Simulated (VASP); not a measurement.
# Nb2CrS4 (P1) in VASP: single point with r2SCAN

Aim: the single point of Nb2CrS4 with r2SCAN.

All numbers are computed with VASP 6.6.1; they aren't measurements. Logs are shortened: lines on timing, memory, paths and dates and some standing lists are left out, and cuts for length are marked.

## 1. The cell of the first run

The typed cell holds 7 atoms: a = 3.319 Å, b = 6.683 Å, c = 5.945 Å, α = 114.30°, β = 89.30°, γ = 104.64°.

## 2. Single point, r2SCAN

The input, POSCAR:

```
Nb2CrS4
1.0
    0.0109270000      3.3194330000     -0.0171140000
    3.8016500000     -1.6742550000      5.2349430000
    2.8785120000      0.0365600000     -5.2015100000
S Cr Nb
4 1 2
Direct
    0.6963980000      0.3173500000      0.0191800000
    0.3990330000      0.7279920000      0.0160060000
    0.8970670000      0.7838020000      0.5647740000
    0.0677690000      0.2017020000      0.4606310000
    0.9559670000      0.9720190000      0.0028320000
    0.2617010000      0.4899080000      0.2884570000
    0.6805830000      0.4541600000      0.6911470000
```

The input, INCAR.step1:

```
PREC = Accurate ; ENCUT = 520
ISMEAR = -5 ; SIGMA = 0.0304
LREAL = False ; LASPH = True
NELM = 100 ; LMAXMIX = 4
GGA = PE ; ALGO = Normal
EDIFF = 1E-4 ; LWAVE = True
LCHARG = False
```

The input, INCAR.step2:

```
PREC = Accurate ; ENCUT = 520
EDIFF = 1E-6 ; ISMEAR = -1
SIGMA = 0.0304 ; LREAL = False
LASPH = True ; NELM = 100
ALGO = Normal ; ISIF = 2
LWAVE = False ; LCHARG = False
LMAXMIX = 4 ; METAGGA = R2SCAN
LMIXTAU = True ; LORBIT = 11
ISTART = 1
```

The input, KPOINTS:

```
Automatic mesh
0
Gamma
  6 3 4
  0.5 0 0
```

Potentials or basis: VASP PAW PBE potentials, release 64 (S, Cr_pv, Nb_sv).

Launch:

```sh
> cat potpaw_PBE.64/S/POTCAR potpaw_PBE.64/Cr_pv/POTCAR potpaw_PBE.64/Nb_sv/POTCAR > POTCAR
> cp INCAR.step1 INCAR
> mpirun -np 1 vasp_std > vasp.out
> cp INCAR.step2 INCAR
> mpirun -np 1 vasp_std > vasp.out
```

OUTCAR:

```text
PREC = Accurate
   ENCUT = 520
   EDIFF = 1E-6
   ISMEAR = -1
   LREAL = False
   LASPH = True
   NELM = 100
   ISIF = 2
   METAGGA = R2SCAN
   LORBIT = 11
   ISTART = 1

 ion  position               nearest neighbor table
   1  0.696  0.317  0.019-   6 2.21   6 2.29   7 2.48   5 2.63   5 2.89
   2  0.399  0.728  0.016-   5 2.16   7 2.42   5 2.48   6 2.66   7 2.79
   3  0.897  0.784  0.565-   5 2.37   6 2.52   7 2.55   6 2.55
   4  0.068  0.202  0.461-   7 2.30   7 2.35   6 2.48   5 2.49
   5  0.956  0.972  0.003-   2 2.16   3 2.37   2 2.48   4 2.49   1 2.63   1 2.89   6 3.05   7 3.07

   6  0.262  0.490  0.288-   1 2.21   1 2.29   4 2.48   3 2.52   3 2.55   2 2.66   7 2.91   5 3.05

   7  0.681  0.454  0.691-   4 2.30   4 2.35   2 2.42   1 2.48   3 2.55   2 2.79   6 2.91   5 3.07

  LATTYP: Found a triclinic cell.
 ALAT       =     3.3194951016
 B/A-ratio  =     2.4638287850
 C/A-ratio  =     2.0404757632
 COS(alpha) =     0.0006339808
 COS(beta)  =     0.4793261549
 COS(gamma) =     0.6123483901

  Lattice vectors:

 A1 = (   0.0109270000,   3.3194330000,  -0.0171140000)
 A2 = (  -3.7907230000,   4.9936880000,  -5.2520570000)
 A3 = (  -2.8675850000,   3.2828730000,   5.1843960000)

Analysis of symmetry for initial positions (statically):
=====================================================================
 Subroutine PRICEL returns:
 Original cell was already a primitive cell.

 Routine SETGRP: Setting up the symmetry group for a
 triclinic supercell.

 Subroutine GETGRP returns: Found  1 space group operations
 (whereof  1 operations were pure point group operations)
 out of a pool of  2 trial point group operations.

The static configuration has the point symmetry C_1 .

Analysis of symmetry for dynamics (positions and initial velocities):
=====================================================================
 Subroutine PRICEL returns:
 Original cell was already a primitive cell.

 Routine SETGRP: Setting up the symmetry group for a
 triclinic supercell.

 Subroutine GETGRP returns: Found  1 space group operations
 (whereof  1 operations were pure point group operations)
 out of a pool of  2 trial point group operations.

The dynamic configuration has the point symmetry C_1 .

 Subroutine INISYM returns: Found  1 space group operations
 (whereof  1 operations are pure point group operations),
 and found     1 'primitive' translations

[... 110 lines left out ...]
   ISIF   =      2    stress and relaxation
   ISYM   =      2    0-nonsym 1-usesym 2-fastsym
   POTIM  = 0.5000    time-step for ionic-motion
   TEBEG  =    0.0;   TEEND  =   0.0 temperature during run
   PSTRESS=    0.0 pullay stress
   NELECT =      62.0000    total number of electrons
   NUPDOWN=      -1.0000    fix difference up-down
   EMIN   =  10.00;   EMAX   =-10.00  energy-range for DOS
   EFERMI =   0.00;   METHOD = LEGACY
   ISMEAR =    -1;   SIGMA  =   0.03  broadening in eV -4-tet -1-fermi 0-gaus
   EFERMI_NEDOS =   21; number of points for ismear=-14 and -15
   IALGO  =     38    algorithm
   IMIX   =      4    mixing-type and parameters
     AMIX     =   0.40;   BMIX     =  1.00
     AMIX_MAG =   1.60;   BMIX_MAG =  1.00
  volume/ion in A,a.u.               =      16.52       111.51
  Fermi-wavevector in a.u.,A,eV,Ry     =   1.329846  2.513044 24.061764  1.768490
  Thomas-Fermi vector in A             =   2.458977
   LORBIT       =     11    0 simple, 1 ext, 2 COOP (PROOUT), +10 PAW based schemes
   METAGGA = R2SCAN    functional components
   LHFCALC =     F    Hartree Fock is set to
   AEXX    =    0.0000 exact exchange contribution
   IVDW    =     0    specifies the selected vdW correction
   LEPSILON=     F    determine dielectric tensor
   LRPA    =     F    only Hartree local field effects (RPA)
 non-spin polarized calculation
  energy-cutoff  :      520.00
  volume of cell :      115.67
 maximum number of plane-waves:      3130
 NGX is ok and might be reduce to    28
   NGX = 13   NGY = 25   NGZ = 23

 number of electron      62.0000000 magnetization

 Free energy of the ion-electron system (eV)
  ---------------------------------------------------
  ext. energy  EPLUGINS =         0.00000000
  ---------------------------------------------------
  free energy    TOTEN  =      -101.81418017 eV

  energy without entropy =     -101.79511590  energy(sigma->0) =     -101.80464803

 E-fermi :   9.0034     XC(G=0): -12.0200

 val. band max:        9.0006877143   @ k =   0.0833  -0.3333   0.2500
 cond. band min:       9.0194609603   @ k =   0.2500   0.0000   0.2500
 fundamental gap:      0.0187732460
 Fermi energy:         9.0034417491

 k-point     1 :       0.0833   -0.0000    0.0000
  band No.  band energies     occupation
      1     -48.1617      2.00000
      2     -48.0787      2.00000
      3     -35.7311      2.00000
      4     -35.6192      2.00000
      5     -35.4987      2.00000
      6     -23.9141      2.00000
[... 949 lines left out ...]
     36      11.2363      0.00000
     37      11.3919      0.00000

 [... further k-points ...]
[... 5 lines left out ...]
  --------------------------------------------------------------------------------------
  -------------------------------------------------------------------------------------
  Total        6.7418312      9.4470151      1.8777719      1.8959423      0.8628727     -2.2183398
  in kB       93.3847800    130.8557570     26.0100422     26.2617312     11.9521202    -30.7274343
  external PRESSURE =      83.4168597 kB  Pullay stress =       0.0000000 kB

 VOLUME and BASIS-vectors are now :
 -----------------------------------------------------------------------------
  energy-cutoff  :      520.00
  volume of cell :      115.67
      direct lattice vectors                 reciprocal lattice vectors
     0.010927000  3.319433000 -0.017114000     0.073635592  0.301234883  0.042867183
     3.801650000 -1.674255000  5.234943000     0.149267497 -0.000065481  0.082604068
     2.878512000  0.036560000 -5.201510000     0.149984646 -0.001057024 -0.109257896

 POSITION                                       TOTAL-FORCE (eV/Angst)
 -----------------------------------------------------------------------------------
      1.26927      1.78102      1.54963        -5.446617     -1.050249     -0.187298
      2.81800      0.10630      3.72091         1.121202     -2.029782     -0.465200
      4.61525      1.68612      1.15013        -0.090195      0.114758     -0.781078
      2.09347     -0.09591     -1.34124        -2.652544     -0.060651      0.081080
      3.71387      1.54596      5.05737         0.602964      1.090876      0.483345
      2.69565      0.05901      1.05975         4.844191      0.676007     -1.302701
      3.72347      1.52404     -1.22915         1.620999      1.259041      2.171852
 -----------------------------------------------------------------------------------
    total drift:                                0.005331      0.003051      0.003911

  FREE ENERGIE OF THE ION-ELECTRON SYSTEM (eV)
  ---------------------------------------------------
  free  energy   TOTEN  =      -101.8141801656 eV

  energy  without entropy=     -101.7951159036  energy(sigma->0) =     -101.80464803

 total charge

# of ion       s       p       d       tot
------------------------------------------
    1        1.325   2.528   0.000   3.853
    2        1.317   2.452   0.000   3.769
    3        1.331   2.407   0.000   3.738
    4        1.332   2.450   0.000   3.783
    5        0.341   6.235   4.234  10.810
    6        2.171   6.053   2.552  10.776
    7        2.166   6.043   2.512  10.721
--------------------------------------------------
tot          9.982  28.169   9.297  47.448
```

OSZICAR.step1:

```text
N       E                     dE             d eps       ncg     rms          rms(c)
DAV:   1     0.702396380230E+03    0.70240E+03   -0.31716E+04  2688   0.169E+03
DAV:   2     0.246744925462E+02   -0.67772E+03   -0.65491E+03  3035   0.572E+02
DAV:   3    -0.499561167914E+02   -0.74631E+02   -0.71465E+02  4248   0.155E+02
DAV:   4    -0.558183063591E+02   -0.58622E+01   -0.57168E+01  4584   0.391E+01
DAV:   5    -0.561054302419E+02   -0.28712E+00   -0.28088E+00  4136   0.739E+00    0.260E+01
DAV:   6    -0.888231902370E+02   -0.32718E+02   -0.22480E+02  3301   0.720E+01    0.688E+01
DAV:   7    -0.507589585658E+02    0.38064E+02   -0.75028E+01  3304   0.729E+01    0.183E+01
DAV:   8    -0.513619165639E+02   -0.60296E+00   -0.31082E+01  4120   0.251E+01    0.108E+01
DAV:   9    -0.508126587910E+02    0.54926E+00   -0.40512E+00  3631   0.102E+01    0.352E+00
DAV:  10    -0.508073096272E+02    0.53492E-02   -0.36144E-01  4384   0.393E+00    0.216E+00
DAV:  11    -0.508044524469E+02    0.28572E-02   -0.10656E-01  4456   0.229E+00    0.155E+00
DAV:  12    -0.507982100282E+02    0.62424E-02   -0.41677E-02  3976   0.140E+00    0.680E-01
DAV:  13    -0.507985679963E+02   -0.35797E-03   -0.65557E-03  4051   0.614E-01    0.447E-01
DAV:  14    -0.507983916902E+02    0.17631E-03   -0.12496E-03  4096   0.250E-01    0.265E-01
DAV:  15    -0.507983469153E+02    0.44775E-04   -0.31055E-04  2208   0.110E-01
   1 F= -.50798347E+02 E0= -.50798347E+02  d E =0.000000E+00
```

Run time: 9.8 min. Hardware: 1 thread of Intel Xeon Platinum 8375C at 2.90GHz (Ice Lake), shared host; peak memory 0.35 GiB.

What came out:

```
Free energy                                           : -101.8142 eV
Pressure                                              : 8.3 GPa
Largest force                                         : 5.550 eV/Å
Band gap on the k mesh                                : zero (band 31 reaches 9.04 eV, above the bottom of band 32 at 8.95 eV)
Valence electrons inside the program's atomic spheres : S 3.85, 3.77, 3.74, 3.78; Cr 10.81; Nb 10.78, 10.72
```

Forces in eV/Å, atoms in the order of the input:
```
S   -5.447 -1.050 -0.187
S    1.121 -2.030 -0.465
S   -0.090  0.115 -0.781
S   -2.653 -0.061  0.081
Cr   0.603  1.091  0.483
Nb   4.844  0.676 -1.303
Nb   1.621  1.259  2.172
```

Levels at points of the mesh, in eV from the Fermi level:
```tsv
k point	band 29	band 30	band 31	band 32	band 33	band 34
(0.08, 0.00, 0.00)	-0.76	-0.47	-0.24	0.08	0.39	1.04
```

Caveat: the PAW data sets were made with another functional, which shifts forces and pressure a little; the run has no spin polarisation; tetrahedron occupations give inexact forces and stress in metals. With open d or f shells a metallic result of r2SCAN can be an artefact of self-interaction; +U or a hybrid may open a gap.
